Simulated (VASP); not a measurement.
Set up this calculation in VASP 6.6.1, as the native input.

```
Task                   : single point
Functional             : LDA
Potentials or basis    : VASP PAW LDA potentials, release 64 (Mg, Se)
Cutoff                 : 600 eV
k mesh                 : 8 × 8 × 8
Occupations            : gaussian, width 0.02 eV
Spin                   : no spin polarisation
Dipole correction      : no
Further INCAR settings : ALGO = Normal; EDIFF = 1e-06; NBANDS = 11
```

The structure of MgSe (f.blda) lies in POSCAR:

```
MgSe
1.0
    0.0000000000      2.9356323742      2.9356323742
    2.9356323742      0.0000000000      2.9356323742
    2.9356323742      2.9356323742      0.0000000000
Mg Se
1 1
Direct
    0.0000000000      0.0000000000      0.0000000000
    0.2500000000      0.2500000000      0.2500000000
```

These files were run (other wordings do the same):

INCAR

```
SYSTEM = MgSe
  PREC = Accurate
  ENCUT = 600
  EDIFF = 1E-6
  ISMEAR = 0
  SIGMA = 0.02
  LREAL = .False.
  LASPH = .True.
  NELM = 120
  ALGO = Normal
  ISIF = 2
  LWAVE = .False.
  LCHARG = .False.
  GGA = CA
  NBANDS = 11
  GGA_COMPAT = .False.
```

KPOINTS

```
regular mesh
0
Gamma
  8 8 8
  0 0 0
```

Potentials or basis: VASP PAW LDA potentials, release 64 (Mg, Se).

Command:

```sh
$ cat potpaw_LDA.64/Mg/POTCAR potpaw_LDA.64/Se/POTCAR > POTCAR
$ mpirun -np 1 vasp_std > vasp.out
```

It gave:

- Pressure: -0.2 GPa
- Band gap on the k mesh: 2.57 eV, direct

Run time: 12 s on 1 thread of AMD EPYC 9R45 96-Core Processor (Zen 5), on a shared host, peak memory 0.15 GiB.
